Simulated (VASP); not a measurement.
# Ni (Fm-3m) in VASP: single point with PBE

Aim: the single point of Ni with PBE.

Program: VASP 6.6.1. These are calculated values, not measurements. Logs are shortened: lines on timing, memory, paths and dates and some standing lists are left out, and cuts for length are marked.

## 1. The cell of the first run

It takes space group Fm-3m (No. 225, cubic). The conventional cell has a = 3.541 Å, b = 3.541 Å, c = 3.541 Å, α = 90.00°, β = 90.00°, γ = 90.00°. Within 3.3 Å of Ni (site symmetry m-3m) lie 12 Ni at 2.50 Å.

## 2. Single point, PBE

The input, INCAR:

```
PREC = Accurate
ENCUT = 520
EDIFF = 1E-6
ISMEAR = 0
SIGMA = 0.1
LREAL = F
LASPH = T
NELM = 80
ALGO = Normal
ISIF = 2
LWAVE = F
LCHARG = F
GGA = PE
NBANDS = 17
ISYM = 0
```

The input, KPOINTS:

```
Automatic mesh
0
Gamma
  8 13 11
```

The input, POSCAR:

```
Ni
1.0
   -1.7704500000     -3.5409000000     -1.7704500000
   -1.7704500000      0.0000000000     -1.7704500000
    1.7704500000      0.0000000000     -1.7704500000
Ni
2
Direct
    0.0000000000      0.0000000000      0.0000000000
    0.5000000000      0.0000000000      0.5000000000
```

Potentials or basis: VASP PAW PBE potentials, release 64 (Ni).

Command:

```bash
$ cat potpaw_PBE.64/Ni/POTCAR > POTCAR
$ mpirun -np 1 vasp_std > vasp.out
```

OUTCAR:

```text
PREC = Accurate
   ENCUT = 520
   EDIFF = 1E-6
   ISMEAR = 0
   LREAL = F
   LASPH = T
   NELM = 80
   ISIF = 2
   GGA = PE
   ISYM = 0

 ion  position               nearest neighbor table
   1  0.000  0.000  0.000-   2 2.50   2 2.50   2 2.50   2 2.50   2 2.50   2 2.50   2 2.50   2 2.50

   2  0.500  0.000  0.500-   1 2.50   1 2.50   1 2.50   1 2.50   1 2.50   1 2.50   1 2.50   1 2.50

IMPORTANT INFORMATION: All symmetrisations will be switched off!
NOSYMM: (Re-)initialisation of all symmetry stuff for point group C_1.

----------------------------------------------------------------------------------------

                                     Primitive cell

  volume of cell :      22.1979

  direct lattice vectors                    reciprocal lattice vectors
    -1.770450000 -3.540900000 -1.770450000     0.000000000 -0.282414076  0.000000000
    -1.770450000  0.000000000 -1.770450000    -0.282414076  0.282414076 -0.282414076
     1.770450000  0.000000000 -1.770450000     0.282414076  0.000000000 -0.282414076

  length of vectors
     4.336699115  2.503794402  2.503794402     0.282414076  0.489155528  0.399393816

  position of ions in fractional coordinates (direct lattice)
     0.000000000  0.000000000  0.000000000
     0.500000000  0.000000000  0.500000000

  ion indices of the primitive-cell ions
   primitive index   ion index
                 1           1
                 2           2

----------------------------------------------------------------------------------------

 KPOINTS: Automatic mesh

Automatic generation of k-mesh.
 Grid dimensions read from file:
 generate k-points for:    8   13   11

 Generating k-lattice:

  Cartesian coordinates                     Fractional coordinates (reciprocal lattice)
     0.000000000 -0.035301759  0.000000000     0.125000000  0.000000000  0.000000000
    -0.021724160  0.021724160 -0.021724160     0.000000000  0.076923077  0.000000000
     0.025674007  0.000000000 -0.025674007     0.000000000  0.000000000  0.090909091

  Length of vectors
     0.035301759  0.037627348  0.036308529

  Shift w.r.t. Gamma in fractional coordinates (k-lattice)
     0.000000000  0.000000000  0.000000000

 -----------------------------------------------------------------------------
|                                                                             |
|           W    W    AA    RRRRR   N    N  II  N    N   GGGG   !!!           |
|           W    W   A  A   R    R  NN   N  II  NN   N  G    G  !!!           |
[... 69 lines left out ...]
   LREAL  =      F    real-space projection
   EDIFFG = 0.1E-04   stopping-criterion for IOM
   NSW    =      0    number of steps for IOM
   IBRION =     -1    ionic relax: 0-MD 1-quasi-New 2-CG
   NFREE  =      0    steps in history (QN), initial steepest desc. (CG)
   ISIF   =      2    stress and relaxation
   ISYM   =      0    0-nonsym 1-usesym 2-fastsym
   POTIM  = 0.5000    time-step for ionic-motion
   TEBEG  =    0.0;   TEEND  =   0.0 temperature during run
   PSTRESS=    0.0 pullay stress
   NELECT =      20.0000    total number of electrons
   NUPDOWN=      -1.0000    fix difference up-down
   EMIN   =  10.00;   EMAX   =-10.00  energy-range for DOS
   EFERMI =   0.00;   METHOD = LEGACY
   ISMEAR =     0;   SIGMA  =   0.10  broadening in eV -4-tet -1-fermi 0-gaus
   EFERMI_NEDOS =   21; number of points for ismear=-14 and -15
   IALGO  =     38    algorithm
   IMIX   =      4    mixing-type and parameters
     AMIX     =   0.40;   BMIX     =  1.00
     AMIX_MAG =   1.60;   BMIX_MAG =  1.00
  volume/ion in A,a.u.               =      11.10        74.90
  Fermi-wavevector in a.u.,A,eV,Ry     =   1.581179  2.987996 34.016313  2.500129
  Thomas-Fermi vector in A             =   2.681294
   LORBIT       =      0    0 simple, 1 ext, 2 COOP (PROOUT), +10 PAW based schemes
   GGA     = PE    functional components
   LHFCALC =     F    Hartree Fock is set to
   AEXX    =    0.0000 exact exchange contribution
   IVDW    =     0    specifies the selected vdW correction
   LEPSILON=     F    determine dielectric tensor
   LRPA    =     F    only Hartree local field effects (RPA)
 non-spin polarized calculation
 Gauss-broadening in eV      SIGMA  =   0.10
  energy-cutoff  :      520.00
  volume of cell :       22.20
 maximum number of plane-waves:       613
   NGX = 17   NGY =  9   NGZ =  9

 number of electron      19.9999987 magnetization

 Free energy of the ion-electron system (eV)
  ---------------------------------------------------
  ext. energy  EPLUGINS =         0.00000000
  ---------------------------------------------------
  free energy    TOTEN  =       -10.83326192 eV

  energy without entropy =      -10.79232812  energy(sigma->0) =      -10.81279502

 E-fermi :   8.9001     XC(G=0): -13.1365

 val. band max:        8.8996507330   @ k =  -0.2500   0.3846   0.4545
 cond. band min:       8.9010901568   @ k =  -0.2500   0.4615   0.3636
 fundamental gap:      0.0014394239
 Fermi energy:         8.9001343013

 k-point     1 :       0.0000    0.0000    0.0000
  band No.  band energies     occupation
      1       0.2067      2.00000
      2       4.7569      2.00000
      3       5.3335      2.00000
      4       7.1087      2.00000
      5       7.1119      2.00000
      6       7.1125      2.00000
[... 457 lines left out ...]
      4       6.7727      2.00000
      5       7.3242      2.00000
      6       7.3828      2.00000
[... 9 lines left out ...]
     16      28.0863      0.00000
     17      29.2648      0.00000

 [... further k-points ...]

------------------------ aborting loop because EDIFF is reached ----------------------------------------

  FORCE on cell =-STRESS in cart. coord.  units (eV):
  Direction    XX          YY          ZZ          XY          YZ          ZX
  --------------------------------------------------------------------------------------
  -------------------------------------------------------------------------------------
  Total       -0.6398524     -0.6530865     -0.6398511     -0.0012979     -0.0012969     -0.0167531
  in kB      -46.1827073    -47.1379093    -46.1826150     -0.0936762     -0.0936048     -1.2091890
  external PRESSURE =     -46.5010772 kB  Pullay stress =       0.0000000 kB

 VOLUME and BASIS-vectors are now :
 -----------------------------------------------------------------------------
  energy-cutoff  :      520.00
  volume of cell :       22.20
      direct lattice vectors                 reciprocal lattice vectors
    -1.770450000 -3.540900000 -1.770450000     0.000000000 -0.282414076  0.000000000
    -1.770450000  0.000000000 -1.770450000    -0.282414076  0.282414076 -0.282414076
     1.770450000  0.000000000 -1.770450000     0.282414076  0.000000000 -0.282414076

 POSITION                                       TOTAL-FORCE (eV/Angst)
 -----------------------------------------------------------------------------------
      0.00000      0.00000      0.00000         0.000001     -0.000001      0.000001
      0.00000     -1.77045     -1.77045        -0.000001      0.000001     -0.000001
 -----------------------------------------------------------------------------------
    total drift:                                0.000000      0.000001      0.000001

  FREE ENERGIE OF THE ION-ELECTRON SYSTEM (eV)
  ---------------------------------------------------
  free  energy   TOTEN  =       -10.8332619159 eV

  energy  without entropy=      -10.7923281177  energy(sigma->0) =      -10.81279502
```

OSZICAR:

```text
N       E                     dE             d eps       ncg     rms          rms(c)
DAV:   1     0.879795991697E+02    0.87980E+02   -0.93502E+03 20618   0.166E+03
DAV:   2    -0.975313486470E+01   -0.97733E+02   -0.92058E+02 19575   0.253E+02
DAV:   3    -0.128857642528E+02   -0.31326E+01   -0.30496E+01 21811   0.597E+01
DAV:   4    -0.129263061045E+02   -0.40542E-01   -0.40518E-01 25169   0.574E+00
DAV:   5    -0.129271824315E+02   -0.87633E-03   -0.87628E-03 22729   0.761E-01    0.135E+01
DAV:   6    -0.115980952494E+02    0.13291E+01   -0.11377E+01 20559   0.717E+01    0.868E+00
DAV:   7    -0.108677526892E+02    0.73034E+00   -0.24355E+00 20646   0.301E+01    0.227E+00
DAV:   8    -0.108371679517E+02    0.30585E-01   -0.17464E-02 29948   0.212E+00    0.698E-01
DAV:   9    -0.108364108227E+02    0.75713E-03   -0.89376E-03 29655   0.197E+00    0.714E-01
DAV:  10    -0.108333606556E+02    0.30502E-02   -0.49192E-03 29070   0.155E+00    0.627E-02
DAV:  11    -0.108332597543E+02    0.10090E-03   -0.26554E-04 27543   0.166E-01    0.552E-02
DAV:  12    -0.108332630084E+02   -0.32541E-05   -0.27713E-05 29226   0.728E-02    0.226E-02
DAV:  13    -0.108332617871E+02    0.12213E-05   -0.23828E-06 11321   0.211E-02    0.318E-03
DAV:  14    -0.108332619159E+02   -0.12879E-06   -0.34894E-07 10288   0.914E-03
   1 F= -.10833262E+02 E0= -.10812795E+02  d E =-.409338E-01
```

Wall time 2.8 min (1 thread of Intel Xeon 8259CL, shared host); peak memory 0.29 GiB.

Results:

| Quantity | Value |
| --- | --- |
| Free energy | -10.8333 eV |
| Pressure | -4.7 GPa |
| Band gap on the k mesh | zero (bands 10 and 11 overlap by 0.68 eV) |

Caveat: the cell stands under tension; the run has no spin polarisation.
